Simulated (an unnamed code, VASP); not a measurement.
# One calculation of AgCl, two programs

The input POSCAR:

```
AgCl
1.0
    0.0207986250      2.7731500000      2.7731500000
    2.7939486250      0.0000000000      2.7939486250
    2.7731500000      2.7731500000      0.0207986250
Ag Cl
1 1
Direct
    0.5000000000      0.5000000000      0.5000000000
    0.0000000000      0.0000000000      0.0000000000
```

Contents of INCAR.step1:

```
PREC = Accurate ; ENCUT = 520
ISMEAR = 0 ; SIGMA = 0.05
LREAL = F ; LASPH = T
NELM = 60 ; NBANDS = 16
GGA = PE ; ALGO = Normal
EDIFF = 1E-4 ; LWAVE = T
LCHARG = F
```

The input INCAR.step2:

```
PREC = Accurate ; ENCUT = 520
EDIFF = 1E-6 ; ISMEAR = 0
SIGMA = 0.05 ; LREAL = F
LASPH = T ; NELM = 60
ALGO = Normal ; ISIF = 2
LWAVE = F ; LCHARG = T
METAGGA = R2SCAN ; LMIXTAU = T
LELF = T ; LVHAR = T
NBANDS = 16 ; ISTART = 1
```

File KPOINTS:

```
regular mesh
0
Gamma
  8 8 8
```

Input for the unnamed code:

```yaml
crystal:
  lattice:
    - [0.020798625, 2.77315, 2.77315]
    - [2.793948625, 0.0, 2.793948625]
    - [2.77315, 2.77315, 0.020798625]
  atoms:
    - { symbol: Ag, position: [0.5, 0.5, 0.5] }
    - { symbol: Cl, position: [0.0, 0.0, 0.0] }
basis:
  ecutwfc: 500
kpoints:
  mp_grid: { grid: [8, 8, 8] }
hamiltonian:
  xc: r2scan
scf:
  occupations: { method: gaussian, width: 0.05 }
output:
  forces: true
  stress: true
  eigenvalues: true
  write_density: true
  write_potential: true
  elf: true
  volumetric_format: npy
```

Change from the starting cell: strain +0.0150 x Voigt [0, 0, 0, 0, 1, 0], atoms carried along.

Alike in both runs: task single point; functional r2SCAN; k mesh 8 × 8 × 8; occupations gaussian, width 0.05 eV; no spin polarisation.

|  | VASP | unnamed code |
| --- | --- | --- |
| version | VASP 6.6.1 | unnamed code |
| potentials or method | VASP PAW PBE potentials, release 64 (Ag, Cl) | scalar-relativistic, plane waves, PAW |
| plane-wave cutoff (eV) | 520 | 500 |
| valence electrons in the cell | 18 | 26 |

```csv
,VASP,unnamed code,unnamed code less VASP
gap on the k mesh at the Fermi level (eV),1.41,1.46,+0.053
least direct gap on the mesh (eV),3.69,3.73,+0.044
pressure (GPa),-0.1,0.0,+0.08
"traceless stress, the component that is largest in VASP (GPa)",-0.08,-0.08,-0.003
```

VASP's potentials were made for PBE, not for r2SCAN. VASP's potentials hold 18 valence electrons a cell and the unnamed code's 26, so a difference there can come from the potentials and not from the codes.

How long it took:

|  | unnamed code | VASP |
| --- | --- | --- |
| wall time | 13 s | not given |
| run on | 1 thread | 1 core |
| processor | Arm Neoverse V1 | Intel Xeon 8259CL |
| launch command | `dft run input.yaml --threads 1 --pin off --max-ram 2560MiB --backend cpu --events-out ev --progress --plain --runs-dir out` | `mpirun -np 1 vasp_std > vasp.out` |

Each run was timed once on a host shared with other jobs, which can slow it. A run may also have computed things that aren't shown. The unnamed code was a development build.
